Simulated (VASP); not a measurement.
# KPrBr4 (P4/mmm) in VASP: a series of runs

The runs below take KPrBr4 through single point, relaxation of shape and atoms at fixed volume, with PBE, PBE+D3(BJ).

All numbers are computed with VASP 6.6.1; they aren't measurements. Logs are shortened: lines on timing, memory, paths and dates and some standing lists are left out, and cuts for length are marked.

### Step 1. The cell of the first run

It takes space group P4/mmm (No. 123, tetragonal). The conventional cell has a = 5.034 Å, b = 5.034 Å, c = 7.506 Å, α = 90.00°, β = 90.00°, γ = 90.00°. K (site symmetry 4/mmm) has 8 Br at 3.23 Å within 4.2 Å. Within 4.0 Å of Pr (site symmetry 4/mmm) lie 8 Br at 3.06 Å. Within 4.1 Å of Br (site symmetry 2mm) lie 2 Pr at 3.06 Å and 2 K at 3.23 Å and 6 Br at 3.46 to 4.04 Å.

### Step 2. Single point, PBE (31.70 Å³/atom)

Contents of INCAR:

```
PREC = Accurate
ENCUT = 500
EDIFF = 1E-6
ISMEAR = 0
SIGMA = 0.02
LREAL = F
LASPH = T
NELM = 200
ALGO = Normal
ISIF = 2
LWAVE = F
LCHARG = F
GGA = PE
NBANDS = 33
GGA_COMPAT = F
LMAXMIX = 6
```

Contents of KPOINTS:

```
Automatic mesh
0
Gamma
  6 6 4
```

Contents of POSCAR:

```
KPrBr4
1.0
    5.0339304586      0.0000000000      0.0000000000
    0.0000000000      5.0339304586      0.0000000000
    0.0000000000      0.0000000000      7.5062141621
K Pr Br
1 1 4
Direct
    0.5000000000      0.5000000000      0.5000000000
    0.0000000000      0.0000000000      0.0000000000
    0.5000000000      0.0000000000      0.7692661840
    0.0000000000      0.5000000000      0.2307338160
    0.5000000000      0.0000000000      0.2307338160
    0.0000000000      0.5000000000      0.7692661840
```

Potentials or basis: VASP PAW PBE potentials, release 64 (K_sv, Pr_3, Br), 4f in core.

Launch:

```bash
$ cat potpaw_PBE.64/K_sv/POTCAR potpaw_PBE.64/Pr_3/POTCAR potpaw_PBE.64/Br/POTCAR > POTCAR
$ mpirun -np 1 vasp_std > vasp.out
```

OUTCAR:

```text
PREC = Accurate
   ENCUT = 500
   EDIFF = 1E-6
   ISMEAR = 0
   LREAL = F
   LASPH = T
   NELM = 200
   ISIF = 2
   GGA = PE

 ion  position               nearest neighbor table
   1  0.500  0.500  0.500-   3 3.23   4 3.23   5 3.23   6 3.23   3 3.23   5 3.23   4 3.23   6 3.23

   2  0.000  0.000  0.000-   3 3.06   4 3.06   5 3.06   6 3.06   4 3.06   6 3.06   3 3.06   5 3.06

   3  0.500  0.000  0.769-   2 3.06   2 3.06   1 3.23   1 3.23
   4  0.000  0.500  0.231-   2 3.06   2 3.06   1 3.23   1 3.23
   5  0.500  0.000  0.231-   2 3.06   2 3.06   1 3.23   1 3.23
   6  0.000  0.500  0.769-   2 3.06   2 3.06   1 3.23   1 3.23

  LATTYP: Found a simple tetragonal cell.
 ALAT       =     5.0339304586
 C/A-ratio  =     1.4911239287

  Lattice vectors:

 A1 = (   5.0339304586,   0.0000000000,   0.0000000000)
 A2 = (   0.0000000000,   5.0339304586,   0.0000000000)
 A3 = (   0.0000000000,   0.0000000000,   7.5062141621)

Analysis of symmetry for initial positions (statically):
=====================================================================
 Subroutine PRICEL returns:
 Original cell was already a primitive cell.

 Routine SETGRP: Setting up the symmetry group for a
 simple tetragonal supercell.

 Subroutine GETGRP returns: Found 16 space group operations
 (whereof 16 operations were pure point group operations)
 out of a pool of 16 trial point group operations.

The static configuration has the point symmetry D_4h.

Analysis of symmetry for dynamics (positions and initial velocities):
=====================================================================
 Subroutine PRICEL returns:
 Original cell was already a primitive cell.

 Routine SETGRP: Setting up the symmetry group for a
 simple tetragonal supercell.

 Subroutine GETGRP returns: Found 16 space group operations
 (whereof 16 operations were pure point group operations)
 out of a pool of 16 trial point group operations.

The dynamic configuration has the point symmetry D_4h.

 Subroutine INISYM returns: Found 16 space group operations
 (whereof 16 operations are pure point group operations),
 and found     1 'primitive' translations

----------------------------------------------------------------------------------------

                                     Primitive cell

  volume of cell :     190.2109

  direct lattice vectors                    reciprocal lattice vectors
     5.033930459  0.000000000  0.000000000     0.198651930  0.000000000  0.000000000
     0.000000000  5.033930459  0.000000000     0.000000000  0.198651930  0.000000000
     0.000000000  0.000000000  7.506214162     0.000000000  0.000000000  0.133222951
[... 98 lines left out ...]
   ISIF   =      2    stress and relaxation
   ISYM   =      2    0-nonsym 1-usesym 2-fastsym
   POTIM  = 0.5000    time-step for ionic-motion
   TEBEG  =    0.0;   TEEND  =   0.0 temperature during run
   PSTRESS=    0.0 pullay stress
   NELECT =      48.0000    total number of electrons
   NUPDOWN=      -1.0000    fix difference up-down
   EMIN   =  10.00;   EMAX   =-10.00  energy-range for DOS
   EFERMI =   0.00;   METHOD = LEGACY
   ISMEAR =     0;   SIGMA  =   0.02  broadening in eV -4-tet -1-fermi 0-gaus
   EFERMI_NEDOS =   21; number of points for ismear=-14 and -15
   IALGO  =     38    algorithm
   IMIX   =      4    mixing-type and parameters
     AMIX     =   0.40;   BMIX     =  1.00
     AMIX_MAG =   1.60;   BMIX_MAG =  1.00
  volume/ion in A,a.u.               =      31.70       213.93
  Fermi-wavevector in a.u.,A,eV,Ry     =   1.034531  1.954980 14.561691  1.070254
  Thomas-Fermi vector in A             =   2.168831
   LORBIT       =      0    0 simple, 1 ext, 2 COOP (PROOUT), +10 PAW based schemes
   GGA     = PE    functional components
   LHFCALC =     F    Hartree Fock is set to
   AEXX    =    0.0000 exact exchange contribution
   IVDW    =     0    specifies the selected vdW correction
   LEPSILON=     F    determine dielectric tensor
   LRPA    =     F    only Hartree local field effects (RPA)
 non-spin polarized calculation
 Gauss-broadening in eV      SIGMA  =   0.02
  energy-cutoff  :      500.00
  volume of cell :      190.21
 maximum number of plane-waves:      4854
 NGX is ok and might be reduce to    40

 number of electron      47.9999988 magnetization

 Free energy of the ion-electron system (eV)
  ---------------------------------------------------
  ext. energy  EPLUGINS =         0.00000000
  ---------------------------------------------------
  free energy    TOTEN  =       -23.14288586 eV

  energy without entropy =      -23.14288586  energy(sigma->0) =      -23.14288586

 E-fermi :   0.8602     XC(G=0):  -8.2744

 val. band max:        0.7650261290   @ k =   0.5000   0.5000   0.0000
 cond. band min:       3.4007204622   @ k =   0.0000   0.0000   0.0000
 fundamental gap:      2.6356943331
 Fermi energy:         0.8601924534

 k-point     1 :       0.0000    0.0000    0.0000
  band No.  band energies     occupation
      1     -35.4403      2.00000
      2     -27.6523      2.00000
      3     -17.4554      2.00000
      4     -17.3147      2.00000
      5     -17.3147      2.00000
      6     -13.4111      2.00000
[... 853 lines left out ...]
     32       8.4387      0.00000
     33       8.5367      0.00000

 [... further k-points ...]

------------------------ aborting loop because EDIFF is reached ----------------------------------------

  FORCE on cell =-STRESS in cart. coord.  units (eV):
  Direction    XX          YY          ZZ          XY          YZ          ZX
  --------------------------------------------------------------------------------------
  -------------------------------------------------------------------------------------
  Total        3.1288111      3.1288111      3.0344961      0.0000000      0.0000000     -0.0000000
  in kB       26.3544864     26.3544864     25.5600550      0.0000000      0.0000000     -0.0000000
  external PRESSURE =      26.0896759 kB  Pullay stress =       0.0000000 kB

 VOLUME and BASIS-vectors are now :
 -----------------------------------------------------------------------------
  energy-cutoff  :      500.00
  volume of cell :      190.21
      direct lattice vectors                 reciprocal lattice vectors
     5.033930459  0.000000000  0.000000000     0.198651930  0.000000000  0.000000000
     0.000000000  5.033930459  0.000000000     0.000000000  0.198651930  0.000000000
     0.000000000  0.000000000  7.506214162     0.000000000  0.000000000  0.133222951

 POSITION                                       TOTAL-FORCE (eV/Angst)
 -----------------------------------------------------------------------------------
      2.51697      2.51697      3.75311        -0.000000      0.000000     -0.000000
      0.00000      0.00000      0.00000        -0.000000      0.000000     -0.000000
      2.51697      0.00000      5.77428        -0.000000      0.000000      0.023979
      0.00000      2.51697      1.73194        -0.000000      0.000000     -0.023979
      2.51697      0.00000      1.73194        -0.000000     -0.000000     -0.023979
      0.00000      2.51697      5.77428         0.000000      0.000000      0.023979
 -----------------------------------------------------------------------------------
    total drift:                                0.000000      0.000000      0.000000

  FREE ENERGIE OF THE ION-ELECTRON SYSTEM (eV)
  ---------------------------------------------------
  free  energy   TOTEN  =       -23.1428858606 eV

  energy  without entropy=      -23.1428858606  energy(sigma->0) =      -23.14288586
```

stdout:

```text
POSCAR found type information on POSCAR K PrBr
 POSCAR found :  3 types and       6 ions
 scaLAPACK will be used
 LDA part: xc-table for (Slater+PW92), standard interpolation
 POSCAR, INCAR and KPOINTS ok, starting setup
 FFT: planning ... GRIDC
 FFT: planning ... GRID_SOFT
 FFT: planning ... GRID
 WAVECAR not read
 entering main loop
```

Wall time 2.7 min (1 thread of Intel Xeon Platinum 8259CL at 2.50GHz (Skylake/Cascade Lake), shared host); peak memory 0.39 GiB.

Results:

```yaml
Free_energy: -23.1429 eV
Pressure: 2.6 GPa
Largest_force: 0.024 eV/Å
Band_gap_on_the_k_mesh: 2.64 eV (least direct gap 2.99 eV)
```

Forces on the atoms (eV/Å):
```
K    0.000  0.000  0.000
Pr   0.000  0.000  0.000
Br   0.000  0.000  0.024
Br   0.000  0.000 -0.024
Br   0.000  0.000 -0.024
Br   0.000  0.000  0.024
```

Levels at points of the mesh, in eV from the valence-band top:
| k point | band 20 | band 21 | band 22 | band 23 | band 24 | band 25 | band 26 | band 27 | band 28 | band 29 |
| --- | --- | --- | --- | --- | --- | --- | --- | --- | --- | --- |
| (0.00, 0.00, 0.00) | -0.75 | -0.75 | -0.71 | -0.71 | -0.50 | 2.64 | 2.88 | 4.26 | 4.82 | 5.31 |
| (0.50, 0.00, 0.00) | -1.90 | -1.56 | -1.56 | -1.03 | -0.82 | 2.80 | 3.49 | 4.29 | 4.42 | 5.39 |
| (0.50, 0.50, 0.00) | -1.15 | -1.15 | -0.58 | -0.30 | 0.00 | 2.99 | 3.10 | 3.94 | 3.94 | 4.75 |
| (0.00, 0.00, 0.50) | -1.20 | -0.72 | -0.72 | -0.68 | -0.68 | 2.78 | 2.89 | 5.12 | 5.12 | 5.38 |
| (0.50, 0.00, 0.50) | -1.85 | -1.78 | -1.73 | -1.44 | -1.34 | 2.88 | 3.45 | 4.11 | 5.03 | 5.08 |
| (0.50, 0.50, 0.50) | -1.63 | -1.47 | -0.63 | -0.20 | -0.11 | 3.11 | 3.38 | 3.82 | 3.82 | 4.81 |

Caveat: spin-orbit coupling is left out, which moves the levels of the heavy elements; the 4f electrons are frozen in the core, so they carry no moment and show no levels.

### Step 3. Single point, PBE (32.75 Å³/atom)

This run uses another cell than the first one, of 32.75 Å³/atom.

Contents of INCAR:

```
ALGO = Normal
EDIFF = 1E-6
ENCUT = 500
GGA = PE
GGA_COMPAT = False
ISIF = 2
ISMEAR = 0
LASPH = True
LCHARG = False
LMAXMIX = 6
LREAL = False
LWAVE = False
NBANDS = 33
NELM = 200
PREC = Accurate
SIGMA = 0.02
```

Contents of KPOINTS:

```
k-points
0
Gamma
  6 6 4
```

Contents of POSCAR:

```
KPrBr4
1.0
    5.0726745929      0.0000000000      0.0000000000
    0.0000000000      5.0726745929      0.0000000000
    0.0000000000      0.0000000000      7.6356819184
K Pr Br
1 1 4
Direct
    0.5000000000      0.5000000000      0.5000000000
    0.0000000000      0.0000000000      0.0000000000
    0.5000000000      0.0000000000      0.7722484539
    0.0000000000      0.5000000000      0.2277515461
    0.5000000000      0.0000000000      0.2277515461
    0.0000000000      0.5000000000      0.7722484539
```

Potentials or basis: VASP PAW PBE potentials, release 64 (K_sv, Pr_3, Br), 4f in core.

Launch:

```bash
$ cat potpaw_PBE.64/K_sv/POTCAR potpaw_PBE.64/Pr_3/POTCAR potpaw_PBE.64/Br/POTCAR > POTCAR
$ mpirun -np 1 vasp_std > vasp.out
```

Run time: 2.7 min. Hardware: 1 thread of Intel Xeon Platinum 8259CL at 2.50GHz (Skylake/Cascade Lake), shared host; peak memory 0.4 GiB.

It converged, with:

```yaml
Free_energy: -23.2257 eV
Pressure: 1.6 GPa
Largest_force: 0.022 eV/Å
Band_gap_on_the_k_mesh: 2.65 eV (least direct gap 2.97 eV)
```

Forces in eV/Å, atoms in the order of the input:
```
K    0.000  0.000  0.000
Pr   0.000  0.000  0.000
Br   0.000  0.000  0.022
Br   0.000  0.000 -0.022
Br   0.000  0.000 -0.022
Br   0.000  0.000  0.022
```

Stress tensor (GPa, compression positive):
```
1.59 0.00 0.00
0.00 1.59 0.00
0.00 0.00 1.50
```

Levels at points of the mesh, in eV from the valence-band top:
```csv
k point,band 21,band 22,band 23,band 24,band 25,band 26,band 27,band 28
"(0.00, 0.00, 0.00)",-0.72,-0.70,-0.70,-0.52,2.65,2.88,4.16,4.75
"(0.50, 0.00, 0.00)",-1.52,-1.49,-1.03,-0.83,2.79,3.46,4.21,4.37
"(0.50, 0.50, 0.00)",-1.14,-0.59,-0.27,0.00,2.97,3.11,3.87,3.87
"(0.00, 0.00, 0.50)",-0.71,-0.71,-0.66,-0.66,2.77,2.89,5.06,5.06
"(0.50, 0.00, 0.50)",-1.74,-1.66,-1.39,-1.28,2.87,3.43,4.05,4.93
"(0.50, 0.50, 0.50)",-1.45,-0.62,-0.19,-0.09,3.08,3.36,3.76,3.76
```

Caveat: spin-orbit coupling is left out, which moves the levels of the heavy elements; the 4f electrons are frozen in the core, so they carry no moment and show no levels. Spin polarisation is off, so any magnetic state and its effect on volume and gap are missing.

### Step 4. Single point, PBE+D3(BJ)

This run uses another cell than the first one, of 32.75 Å³/atom.

Contents of INCAR:

```
PREC = Accurate ; ENCUT = 500
EDIFF = 1E-6 ; ISMEAR = 0
SIGMA = 0.02 ; LREAL = F
LASPH = T ; NELM = 200
ALGO = Normal ; ISIF = 2
LWAVE = F ; LCHARG = F
GGA = PE ; IVDW = 12
NBANDS = 33 ; GGA_COMPAT = F
LMAXMIX = 6
```

Contents of KPOINTS:

```
regular mesh
0
Gamma
  6 6 4
```

POSCAR is that of step 3.

Launch:

```bash
$ cat potpaw_PBE.64/K_sv/POTCAR potpaw_PBE.64/Pr_3/POTCAR potpaw_PBE.64/Br/POTCAR > POTCAR
$ mpirun -np 1 vasp_std > vasp.out
```

Run time: 2.6 min. Hardware: 1 thread of Intel Xeon Platinum 8259CL at 2.50GHz (Skylake/Cascade Lake), shared host; peak memory 0.4 GiB.

Results (log left out):

| Property | Result |
| --- | --- |
| Free energy | -24.7196 eV |
| Pressure | 0.3 GPa |
| Largest force | 0.029 eV/Å |
| Band gap on the k mesh | 2.65 eV (least direct gap 2.97 eV) |
| Dispersion energy per atom | -0.249 eV |

Forces on the atoms (eV/Å):
```
K    0.000  0.000  0.000
Pr   0.000  0.000  0.000
Br   0.000  0.000  0.029
Br   0.000  0.000 -0.029
Br   0.000  0.000 -0.029
Br   0.000  0.000  0.029
```

Levels at points of the mesh, in eV from the valence-band top:
```csv
k point,band 22,band 23,band 24,band 25,band 26,band 27
"(0.00, 0.00, 0.00)",-0.70,-0.70,-0.52,2.65,2.88,4.16
"(0.50, 0.00, 0.00)",-1.49,-1.03,-0.83,2.79,3.46,4.21
"(0.50, 0.50, 0.00)",-0.59,-0.27,0.00,2.97,3.11,3.87
"(0.00, 0.00, 0.50)",-0.71,-0.66,-0.66,2.77,2.89,5.06
"(0.50, 0.00, 0.50)",-1.66,-1.39,-1.28,2.87,3.43,4.05
"(0.50, 0.50, 0.50)",-0.62,-0.19,-0.09,3.08,3.36,3.76
```

Caveat: three body term missing; spin-orbit coupling is left out, which moves the levels of the heavy elements; the 4f electrons are frozen in the core, so they carry no moment and show no levels. A k mesh can miss the band edges.

(Part 1 of 2 ends here.)
